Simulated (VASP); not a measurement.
# MgO (Fm-3m) in VASP: further runs, part 2 of 2

VASP 6.6.1.

**4. Single point, r2SCAN**

This run uses another cell than the first one, of 9.26 Å³/atom.

POSCAR

```
MgO
1.0
    0.0000000000      2.0995674134      2.0995674134
    2.0995674134      0.0000000000      2.0995674134
    2.0995674134      2.0995674134      0.0000000000
Mg O
1 1
Direct
    0.0000000000      0.0000000000      0.0000000000
    0.5000000000      0.5000000000      0.5000000000
```

INCAR.step1

```
SYSTEM = MgO
PREC = Accurate
ENCUT = 660
ISMEAR = 0
SIGMA = 0.1
LREAL = .FALSE.
LASPH = .TRUE.
NELM = 120
NBANDS = 11
GGA = PE
ALGO = Normal
EDIFF = 1E-5
LWAVE = .TRUE.
LCHARG = .FALSE.
GGA_COMPAT = .FALSE.
```

INCAR.step2

```
SYSTEM = MgO
PREC = Accurate
ENCUT = 660
EDIFF = 1E-6
ISMEAR = 0
SIGMA = 0.1
LREAL = .FALSE.
LASPH = .TRUE.
NELM = 120
ALGO = Normal
ISIF = 2
LWAVE = .FALSE.
LCHARG = .FALSE.
METAGGA = R2SCAN
LMIXTAU = .TRUE.
NBANDS = 11
ISTART = 1
GGA_COMPAT = .FALSE.
```

KPOINTS

```
Automatic mesh
0
G
  8 8 8
  0 0 0
```

Potentials or basis: VASP PAW PBE potentials, release 64 (Mg, O).

Launch:

```console
$ cat potpaw_PBE.64/Mg/POTCAR potpaw_PBE.64/O/POTCAR > POTCAR
$ cp INCAR.step1 INCAR
$ mpirun -np 1 vasp_std > vasp.out
$ cp INCAR.step2 INCAR
$ mpirun -np 1 vasp_std > vasp.out
```

OUTCAR:

```text
SYSTEM = MgO
   PREC = Accurate
   ENCUT = 660
   EDIFF = 1E-6
   ISMEAR = 0
   LREAL = .FALSE.
   LASPH = .TRUE.
   NELM = 120
   ISIF = 2
   METAGGA = R2SCAN
   ISTART = 1

 ion  position               nearest neighbor table
   1  0.000  0.000  0.000-   2 2.10   2 2.10   2 2.10   2 2.10   2 2.10   2 2.10
   2  0.500  0.500  0.500-   1 2.10   1 2.10   1 2.10   1 2.10   1 2.10   1 2.10

  LATTYP: Found a face centered cubic cell.
 ALAT       =     4.1991348268

  Lattice vectors:

 A1 = (   0.0000000000,   2.0995674134,   2.0995674134)
 A2 = (   2.0995674134,   0.0000000000,   2.0995674134)
 A3 = (   2.0995674134,   2.0995674134,   0.0000000000)

Analysis of symmetry for initial positions (statically):
=====================================================================
 Subroutine PRICEL returns:
 Original cell was already a primitive cell.

 Routine SETGRP: Setting up the symmetry group for a
 face centered cubic supercell.

 Subroutine GETGRP returns: Found 48 space group operations
 (whereof 48 operations were pure point group operations)
 out of a pool of 48 trial point group operations.

The static configuration has the point symmetry O_h .

Analysis of symmetry for dynamics (positions and initial velocities):
=====================================================================
 Subroutine PRICEL returns:
 Original cell was already a primitive cell.

 Routine SETGRP: Setting up the symmetry group for a
 face centered cubic supercell.

 Subroutine GETGRP returns: Found 48 space group operations
 (whereof 48 operations were pure point group operations)
 out of a pool of 48 trial point group operations.

The dynamic configuration has the point symmetry O_h .

 Subroutine INISYM returns: Found 48 space group operations
 (whereof 48 operations are pure point group operations),
 and found     1 'primitive' translations

----------------------------------------------------------------------------------------

                                     Primitive cell

  volume of cell :      18.5106
[... 118 lines left out ...]
   LEPSILON=     F    determine dielectric tensor
   LRPA    =     F    only Hartree local field effects (RPA)
 non-spin polarized calculation
 Gauss-broadening in eV      SIGMA  =   0.10
  energy-cutoff  :      660.00
  volume of cell :       18.51
 maximum number of plane-waves:       725
 NGX is ok and might be reduce to    28

 number of electron       7.9999999 magnetization

 Free energy of the ion-electron system (eV)
  ---------------------------------------------------
  ext. energy  EPLUGINS =         0.00000000
  ---------------------------------------------------
  free energy    TOTEN  =       -16.16771155 eV

  energy without entropy =      -16.16771155  energy(sigma->0) =      -16.16771155

 E-fermi :   3.2442     XC(G=0): -11.6396

 val. band max:        2.8405599200   @ k =   0.0000   0.0000   0.0000
 cond. band min:       8.5434651812   @ k =   0.0000   0.0000   0.0000
 fundamental gap:      5.7029052612
 Fermi energy:         3.2441971938

 k-point     1 :       0.0000    0.0000    0.0000
  band No.  band energies     occupation
      1     -15.4045      2.00000
      2       2.8406      2.00000
      3       2.8406      2.00000
      4       2.8406      2.00000
      5       8.5435      0.00000
      6      19.7345      0.00000
      7      19.7345      0.00000
      8      19.7345      0.00000
      9      23.9086      0.00000
     10      25.6840      0.00000
     11      25.6840      0.00000
[... 309 lines left out ...]
 k-point    24 :      -0.3750    0.2500    0.1250
  band No.  band energies     occupation
      1     -13.9865      2.00000
      2      -1.1908      2.00000
      3       0.8795      2.00000
      4       1.8227      2.00000
      5      13.5389      0.00000
      6      16.2680      0.00000
      7      17.5929      0.00000
      8      21.0653      0.00000
      9      24.7296      0.00000
     10      26.4688      0.00000
     11      30.7147      0.00000

 [... further k-points ...]

------------------------ aborting loop because EDIFF is reached ----------------------------------------

  FORCE on cell =-STRESS in cart. coord.  units (eV):
  Direction    XX          YY          ZZ          XY          YZ          ZX
  --------------------------------------------------------------------------------------
  -------------------------------------------------------------------------------------
  Total       -0.0945705     -0.0945705     -0.0945705      0.0000000      0.0000000      0.0000000
  in kB       -8.1855300     -8.1855300     -8.1855300      0.0000000      0.0000000      0.0000000
  external PRESSURE =      -8.1855300 kB  Pullay stress =       0.0000000 kB

 VOLUME and BASIS-vectors are now :
 -----------------------------------------------------------------------------
  energy-cutoff  :      660.00
  volume of cell :       18.51
      direct lattice vectors                 reciprocal lattice vectors
     0.000000000  2.099567413  2.099567413    -0.238144294  0.238144294  0.238144294
     2.099567413  0.000000000  2.099567413     0.238144294 -0.238144294  0.238144294
     2.099567413  2.099567413  0.000000000     0.238144294  0.238144294 -0.238144294

 POSITION                                       TOTAL-FORCE (eV/Angst)
 -----------------------------------------------------------------------------------
      0.00000      0.00000      0.00000        -0.000000     -0.000000      0.000000
      2.09957      2.09957      2.09957         0.000000      0.000000     -0.000000
 -----------------------------------------------------------------------------------
    total drift:                                0.000000      0.000000      0.000000

  FREE ENERGIE OF THE ION-ELECTRON SYSTEM (eV)
  ---------------------------------------------------
  free  energy   TOTEN  =       -16.1677115528 eV

  energy  without entropy=      -16.1677115528  energy(sigma->0) =      -16.16771155
```

OUTCAR.step1:

```text
SYSTEM = MgO
   PREC = Accurate
   ENCUT = 660
   ISMEAR = 0
   LREAL = .FALSE.
   LASPH = .TRUE.
[... 558 lines left out ...]
      0.00000      0.00000      0.00000        -0.000000      0.000000      0.000000
      2.09957      2.09957      2.09957         0.000000     -0.000000     -0.000000
 -----------------------------------------------------------------------------------
    total drift:                                0.000000      0.000000      0.000000

  FREE ENERGIE OF THE ION-ELECTRON SYSTEM (eV)
  ---------------------------------------------------
  free  energy   TOTEN  =       -11.9061351812 eV

  energy  without entropy=      -11.9061351812  energy(sigma->0) =      -11.90613518
```

Wall time 59 s (1 thread of Intel Xeon 8481C, shared host); peak memory 0.17 GiB.

What came out:

```yaml
Free_energy: -16.1677 eV
Pressure: -0.8 GPa
Band_gap_on_the_k_mesh: 5.70 eV
```

Caveat: the PAW data sets were made with another functional, which shifts forces and pressure a little.

**5. Single point, r2SCAN**

This run uses another cell than the first one, of 8.31 Å³/atom.

POSCAR

```
MgO
1.0
    0.0000000000      2.0259080155      2.0259080155
    2.0259080155      0.0000000000      2.0259080155
    2.0259080155      2.0259080155      0.0000000000
Mg O
1 1
Direct
    0.0000000000      0.0000000000      0.0000000000
    0.5000000000      0.5000000000      0.5000000000
```

INCAR.step1

```
  ALGO = Normal
  EDIFF = 1E-5
  ENCUT = 660
  GGA = PE
  GGA_COMPAT = F
  ISMEAR = 0
  LASPH = T
  LCHARG = F
  LREAL = F
  LWAVE = T
  NBANDS = 11
  NELM = 120
  PREC = Accurate
  SIGMA = 0.02
```

INCAR.step2

```
  ALGO = Normal
  EDIFF = 1E-6
  ENCUT = 660
  GGA_COMPAT = F
  ISIF = 2
  ISMEAR = 0
  ISTART = 1
  LASPH = T
  LCHARG = F
  LMIXTAU = T
  LREAL = F
  LWAVE = F
  METAGGA = R2SCAN
  NBANDS = 11
  NELM = 120
  PREC = Accurate
  SIGMA = 0.02
```

KPOINTS

```
k-points
0
Gamma
  10 10 10
```

Potentials or basis: VASP PAW PBE potentials, release 64 (Mg, O).

Launch:

```console
$ cat potpaw_PBE.64/Mg/POTCAR potpaw_PBE.64/O/POTCAR > POTCAR
$ cp INCAR.step1 INCAR
$ mpirun -np 1 vasp_std > vasp.out
$ cp INCAR.step2 INCAR
$ mpirun -np 1 vasp_std > vasp.out
```

OUTCAR:

```text
EDIFF = 1E-6
   ENCUT = 660
   ISIF = 2
   ISMEAR = 0
   ISTART = 1
   LASPH = T
   LREAL = F
   METAGGA = R2SCAN
   NELM = 120
   PREC = Accurate

 ion  position               nearest neighbor table
   1  0.000  0.000  0.000-   2 2.03   2 2.03   2 2.03   2 2.03   2 2.03   2 2.03
   2  0.500  0.500  0.500-   1 2.03   1 2.03   1 2.03   1 2.03   1 2.03   1 2.03

  LATTYP: Found a face centered cubic cell.
 ALAT       =     4.0518160310

  Lattice vectors:

 A1 = (   0.0000000000,   2.0259080155,   2.0259080155)
 A2 = (   2.0259080155,   0.0000000000,   2.0259080155)
[... 513 lines left out ...]
      7      19.8059      0.00000
      8      24.7933      0.00000
      9      25.0481      0.00000
     10      31.4959      0.00000
     11      34.7047      0.00000

 [... further k-points ...]
[... 5 lines left out ...]
  --------------------------------------------------------------------------------------
  -------------------------------------------------------------------------------------
  Total        2.2587918      2.2587918      2.2587918     -0.0000000      0.0000000      0.0000000
  in kB      217.6194035    217.6194035    217.6194035     -0.0000000      0.0000000      0.0000000
  external PRESSURE =     217.6194035 kB  Pullay stress =       0.0000000 kB

 VOLUME and BASIS-vectors are now :
 -----------------------------------------------------------------------------
  energy-cutoff  :      660.00
  volume of cell :       16.63
      direct lattice vectors                 reciprocal lattice vectors
     0.000000000  2.025908016  2.025908016    -0.246802913  0.246802913  0.246802913
     2.025908016  0.000000000  2.025908016     0.246802913 -0.246802913  0.246802913
     2.025908016  2.025908016  0.000000000     0.246802913  0.246802913 -0.246802913

 POSITION                                       TOTAL-FORCE (eV/Angst)
 -----------------------------------------------------------------------------------
      0.00000      0.00000      0.00000         0.000000      0.000000     -0.000000
      2.02591      2.02591      2.02591        -0.000000      0.000000      0.000000
 -----------------------------------------------------------------------------------
    total drift:                               -0.000000     -0.000000      0.000000

  FREE ENERGIE OF THE ION-ELECTRON SYSTEM (eV)
  ---------------------------------------------------
  free  energy   TOTEN  =       -16.0508306890 eV

  energy  without entropy=      -16.0508306890  energy(sigma->0) =      -16.05083069
```

Wall time 41 s (1 thread of Intel Xeon (Emerald Rapids), shared host); peak memory 0.15 GiB.

Results:

| Item | Value |
| --- | --- |
| Free energy | -16.0508 eV |
| Pressure | 21.8 GPa |
| Band gap on the k mesh | 6.88 eV |

Levels at points of the mesh, in eV from the valence-band top:
```
           k point  band 1  band 2  band 3  band 4  band 5  band 6  band 7  band 8
(0.00, 0.00, 0.00)  -18.84    0.00    0.00    0.00    6.88   17.52   17.52   17.52
(0.50, 0.00, 0.00)  -17.27   -5.16   -0.82   -0.82    9.61   15.23   18.69   18.69
(0.50, 0.50, 0.00)  -16.99   -4.60   -1.55   -1.55   10.17   12.44   15.65   22.30
```

Caveat: the cell stands under pressure; the PAW data sets were made with another functional, which shifts forces and pressure a little.

**6. The runs side by side**

```csv
cell,k mesh,smearing,gap on the mesh (eV),pressure (GPa)
"a = 2.868 Å, angles 60.0°, 2 atoms",8 × 8 × 8,gaussian 0.1 eV,6.84,21.1
"a = 2.949 Å, angles 60.0°, 2 atoms",10 × 10 × 10,gaussian 0.02 eV,5.92,2.8
"a = 2.969 Å, angles 60.0°, 2 atoms",8 × 8 × 8,gaussian 0.1 eV,5.70,-0.8
"a = 2.865 Å, angles 60.0°, 2 atoms",10 × 10 × 10,gaussian 0.02 eV,6.88,21.8
```

Alike in all rows: task single point; level r2SCAN; potentials or basis VASP PAW PBE potentials, release 64 (Mg, O); no spin polarisation; cutoff (eV) 660.

Caveats: the PAW data sets were made with another functional, which shifts forces and pressure a little; the cell stands under pressure (at least some runs).

Total energies depend on the potentials used, so only differences within one code and one set of settings carry meaning.
